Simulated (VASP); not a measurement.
# P (P4mm) in VASP: further runs, part 2 of 2

VASP 6.6.1. Earlier steps stand in the parts before.

## Step 3: Single point, PBE+D3(BJ) (atom 1 (P) moved +0.050 Å towards its neighbour atom 2 (P) at 2.407 Å)

Contents of INCAR:

```
SYSTEM = P
PREC     = Accurate       ! precision mode
ENCUT    = 520            ! plane-wave cutoff, eV
EDIFF    = 1E-7           ! SCF threshold, eV
ISMEAR   = 0              ! smearing method
SIGMA    = 0.15           ! smearing width, eV
LREAL    = .False.        ! projectors in reciprocal space
LASPH    = .True.         ! aspherical terms in the spheres
NELM     = 60             ! most SCF steps
ALGO     = Normal         ! electronic algorithm
ISIF     = 2              ! what is computed and relaxed
LWAVE    = .False.        ! write WAVECAR
LCHARG   = .False.        ! write CHGCAR
GGA      = PE             ! functional
IVDW     = 12             ! dispersion correction
NBANDS   = 30             ! bands
```

Contents of KPOINTS:

```
Automatic mesh
0
Gamma
  12 12 12
  0 0 0
```

Contents of POSCAR:

```
P
1.0
    0.0000000000     -4.8145205296      0.0000000000
   -4.8145205296      0.0000000000      0.0000000000
    0.0000000000      0.0000000000     -4.8147372170
P
8
Direct
    0.5000000000      0.5000000000      0.4896152172
    0.5000000000      0.5000000000      0.0000000000
    0.0000000000      0.5000000000      0.5000000000
    0.0000000000      0.5000000000      0.0000000000
    0.5000000000      0.0000000000      0.5000000000
    0.5000000000      0.0000000000      0.0000000000
    0.0000000000      0.0000000000      0.5000000000
    0.0000000000      0.0000000000      0.0000000000
```

Potentials or basis: VASP PAW PBE potentials, release 64 (P).

Run with:

```sh
$ cat potpaw_PBE.64/P/POTCAR > POTCAR
$ mpirun -np 1 vasp_std > vasp.out
```

OUTCAR:

```text
SYSTEM = P
   PREC = Accurate
   ENCUT = 520
   EDIFF = 1E-7
   ISMEAR = 0
   LREAL = .False.
   LASPH = .True.
   NELM = 60
   ISIF = 2
   GGA = PE
   IVDW = 12
 IVDW          = 12

 ion  position               nearest neighbor table
   1  0.500  0.500  0.490-   2 2.36   3 2.41   5 2.41   5 2.41   3 2.41   2 2.46
   2  0.500  0.500  0.000-   1 2.36   4 2.41   6 2.41   6 2.41   4 2.41   1 2.46
   3  0.000  0.500  0.500-   7 2.41   7 2.41   4 2.41   4 2.41   1 2.41   1 2.41
   4  0.000  0.500  0.000-   2 2.41   8 2.41   8 2.41   2 2.41   3 2.41   3 2.41
   5  0.500  0.000  0.500-   7 2.41   7 2.41   6 2.41   6 2.41   1 2.41   1 2.41
   6  0.500  0.000  0.000-   2 2.41   8 2.41   2 2.41   8 2.41   5 2.41   5 2.41
   7  0.000  0.000  0.500-   3 2.41   5 2.41   3 2.41   5 2.41   8 2.41   8 2.41
   8  0.000  0.000  0.000-   4 2.41   6 2.41   4 2.41   6 2.41   7 2.41   7 2.41

  LATTYP: Found a simple tetragonal cell.
 ALAT       =     4.8145205296
 C/A-ratio  =     1.0000450071

  Lattice vectors:

 A1 = (   0.0000000000,  -4.8145205296,   0.0000000000)
 A2 = (  -4.8145205296,   0.0000000000,   0.0000000000)
 A3 = (   0.0000000000,   0.0000000000,  -4.8147372170)

Analysis of symmetry for initial positions (statically):
=====================================================================
 Subroutine PRICEL returns:
 Original cell was already a primitive cell.

 Routine SETGRP: Setting up the symmetry group for a
 simple tetragonal supercell.

 Subroutine GETGRP returns: Found  8 space group operations
 (whereof  8 operations were pure point group operations)
 out of a pool of 16 trial point group operations.

The static configuration has the point symmetry C_4v.

Analysis of symmetry for dynamics (positions and initial velocities):
=====================================================================
 Subroutine PRICEL returns:
 Original cell was already a primitive cell.

 Routine SETGRP: Setting up the symmetry group for a
 simple tetragonal supercell.

 Subroutine GETGRP returns: Found  8 space group operations
 (whereof  8 operations were pure point group operations)
 out of a pool of 16 trial point group operations.

The dynamic configuration has the point symmetry C_4v.

 Subroutine INISYM returns: Found  8 space group operations
 (whereof  8 operations are pure point group operations),
 and found     1 'primitive' translations

----------------------------------------------------------------------------------------

                                     Primitive cell

  volume of cell :     111.6037

  direct lattice vectors                    reciprocal lattice vectors
     0.000000000 -4.814520530  0.000000000     0.000000000 -0.207705003  0.000000000
    -4.814520530  0.000000000  0.000000000    -0.207705003  0.000000000  0.000000000
     0.000000000  0.000000000 -4.814737217     0.000000000  0.000000000 -0.207695655

  length of vectors
     4.814520530  4.814520530  4.814737217     0.207705003  0.207705003  0.207695655

  position of ions in fractional coordinates (direct lattice)
     0.500000000  0.500000000  0.489615217
     0.500000000  0.500000000  0.000000000
     0.000000000  0.500000000  0.500000000
     0.000000000  0.500000000  0.000000000
     0.500000000  0.000000000  0.500000000
[... 48 lines left out ...]
  0.416667  0.000000  0.000000      4.000000
[... 16 lines left out ...]
  0.333333  0.333333  0.000000      4.000000
  0.416667  0.333333  0.000000      8.000000
 [... further k-points ...]
   k-points           NKPTS =    196   k-points in BZ     NKDIM =    196   number of bands    NBANDS=     30
   number of dos      NEDOS =    301   number of ions     NIONS =      8
   total plane-waves  NPLWV =  46656
   dimension x,y,z NGX =    36 NGY =   36 NGZ =   36
   dimension x,y,z NGXF=    72 NGYF=   72 NGZF=   72
   ions per type =               8
   NGX,Y,Z   is equivalent  to a cutoff of  12.43, 12.43, 12.43 a.u.
   NGXF,Y,Z  is equivalent  to a cutoff of  24.86, 24.86, 24.86 a.u.
 SYSTEM =  P
   PREC   = accura    normal or accurate (medium, high low for compatibility)
   ISTART =      0    job   : 0-new  1-cont  2-samecut
   ICHARG =      2    charge: 1-file 2-atom 10-const
   ISPIN  =      1    spin polarized calculation?
   LNONCOLLINEAR =      F non collinear calculations
   LSORBIT =      F    spin-orbit coupling
   LASPH  =      T    aspherical Exc in radial PAW
   ENCUT  =  520.0 eV  38.22 Ry    6.18 a.u.   8.95  8.95  8.95*2*pi/ulx,y,z
   NELM   =     60;   NELMIN=  2; NELMDL= -5     # of ELM steps
   EDIFF  = 0.1E-06   stopping-criterion for ELM
   LREAL  =      F    real-space projection
   EDIFFG = 0.1E-05   stopping-criterion for IOM
   NSW    =      0    number of steps for IOM
   IBRION =     -1    ionic relax: 0-MD 1-quasi-New 2-CG
   NFREE  =      0    steps in history (QN), initial steepest desc. (CG)
   ISIF   =      2    stress and relaxation
   ISYM   =      2    0-nonsym 1-usesym 2-fastsym
   POTIM  = 0.5000    time-step for ionic-motion
   TEBEG  =    0.0;   TEEND  =   0.0 temperature during run
   PSTRESS=    0.0 pullay stress
   NELECT =      40.0000    total number of electrons
   NUPDOWN=      -1.0000    fix difference up-down
   EMIN   =  10.00;   EMAX   =-10.00  energy-range for DOS
   EFERMI =   0.00;   METHOD = LEGACY
   ISMEAR =     0;   SIGMA  =   0.15  broadening in eV -4-tet -1-fermi 0-gaus
   EFERMI_NEDOS =   21; number of points for ismear=-14 and -15
   IALGO  =     38    algorithm
   IMIX   =      4    mixing-type and parameters
     AMIX     =   0.40;   BMIX     =  1.00
     AMIX_MAG =   1.60;   BMIX_MAG =  1.00
  volume/ion in A,a.u.               =      13.95        94.14
  Fermi-wavevector in a.u.,A,eV,Ry     =   1.162881  2.197526 18.399052  1.352292
  Thomas-Fermi vector in A             =   2.299437
   LORBIT       =      0    0 simple, 1 ext, 2 COOP (PROOUT), +10 PAW based schemes
   GGA     = PE    functional components
   LHFCALC =     F    Hartree Fock is set to
   AEXX    =    0.0000 exact exchange contribution
   IVDW    =    12    specifies the selected vdW correction
   LEPSILON=     F    determine dielectric tensor
   LRPA    =     F    only Hartree local field effects (RPA)
 non-spin polarized calculation
 Gauss-broadening in eV      SIGMA  =   0.15
  energy-cutoff  :      520.00
  volume of cell :      111.60
 maximum number of plane-waves:      3032
 NGX is ok and might be reduce to    36

 number of electron      39.9999981 magnetization

 Free energy of the ion-electron system (eV)
  ---------------------------------------------------
  ext. energy  EPLUGINS =         0.00000000
  ---------------------------------------------------
  free energy    TOTEN  =       -42.08317446 eV

  energy without entropy =      -42.05091652  energy(sigma->0) =      -42.06704549

 E-fermi :  10.2646     XC(G=0): -11.4684

 val. band max:       10.2640902489   @ k =   0.4167   0.4167   0.4167
 cond. band min:      10.2694331668   @ k =   0.1667   0.0000   0.5000
 fundamental gap:      0.0053429179
 Fermi energy:        10.2645769855

 k-point     1 :       0.0000    0.0000    0.0000
  band No.  band energies     occupation
      1      -6.6828      2.00000
      2      -2.1452      2.00000
      3      -2.1354      2.00000
      4      -2.1346      2.00000
      5       1.2203      2.00000
      6       1.2222      2.00000
[... 781 lines left out ...]
     29      15.4828      0.00000
     30      15.6385      0.00000

 [... further k-points ...]

------------------------ aborting loop because EDIFF is reached ----------------------------------------

 Edisp (eV)   -4.05204

 E8    (eV) :    -1.5308

  FORCE on cell =-STRESS in cart. coord.  units (eV):
  Direction    XX          YY          ZZ          XY          YZ          ZX
  --------------------------------------------------------------------------------------
  -------------------------------------------------------------------------------------
  Total      -0.22631    -0.22631    -0.18293     0.00000     0.00000     0.00000
  in kB      -3.24885    -3.24885    -2.62617     0.00000     0.00000     0.00000
  external pressure =       -3.04 kB  Pullay stress =        0.00 kB

 VOLUME and BASIS-vectors are now :
 -----------------------------------------------------------------------------
  energy-cutoff  :      520.00
  volume of cell :      111.60
      direct lattice vectors                 reciprocal lattice vectors
     0.000000000 -4.814520530  0.000000000     0.000000000 -0.207705003  0.000000000
    -4.814520530  0.000000000  0.000000000    -0.207705003  0.000000000  0.000000000
     0.000000000  0.000000000 -4.814737217     0.000000000  0.000000000 -0.207695655

 POSITION                                       TOTAL-FORCE (eV/Angst)
 -----------------------------------------------------------------------------------
     -2.40726     -2.40726     -2.35737         0.000000     -0.000000     -0.178993
     -2.40726     -2.40726      0.00000        -0.000000     -0.000000     -0.001903
     -2.40726      0.00000     -2.40737         0.000000     -0.000000     -0.011481
     -2.40726      0.00000      0.00000         0.000000     -0.000000      0.102928
      0.00000     -2.40726     -2.40737        -0.000000     -0.000000     -0.011481
      0.00000     -2.40726      0.00000        -0.000000     -0.000000      0.102928
      0.00000      0.00000     -2.40737         0.000000      0.000000      0.095850
      0.00000      0.00000      0.00000        -0.000000      0.000000     -0.097849
 -----------------------------------------------------------------------------------
    total drift:                                0.000000      0.000000     -0.000092

  FREE ENERGIE OF THE ION-ELECTRON SYSTEM (eV)
  ---------------------------------------------------
  free  energy   TOTEN  =       -46.1352135016 eV

  energy  without entropy=      -46.1029555612  energy(sigma->0) =      -46.11908453
```

Run time: 2.6 min. Hardware: 1 thread of Intel Xeon 6975P-C (Granite Rapids), shared host; peak memory 0.51 GiB.

What came out:

| Item | Value |
| --- | --- |
| Free energy | -46.1352 eV |
| Pressure | -0.3 GPa |
| Largest force | 0.179 eV/Å |
| Band gap on the k mesh | zero (bands 20 and 21 overlap by 2.61 eV) |
| Dispersion energy per atom | -0.507 eV |

Forces in eV/Å, atoms in the order of the input:
```
P    0.000  0.000 -0.179
P    0.000  0.000 -0.002
P    0.000  0.000 -0.011
P    0.000  0.000  0.103
P    0.000  0.000 -0.011
P    0.000  0.000  0.103
P    0.000  0.000  0.096
P    0.000  0.000 -0.098
```

Caveat: the cell differs from its parent crystal (atom 1 (P) moved +0.050 Å towards its neighbour atom 2 (P) at 2.407 Å).
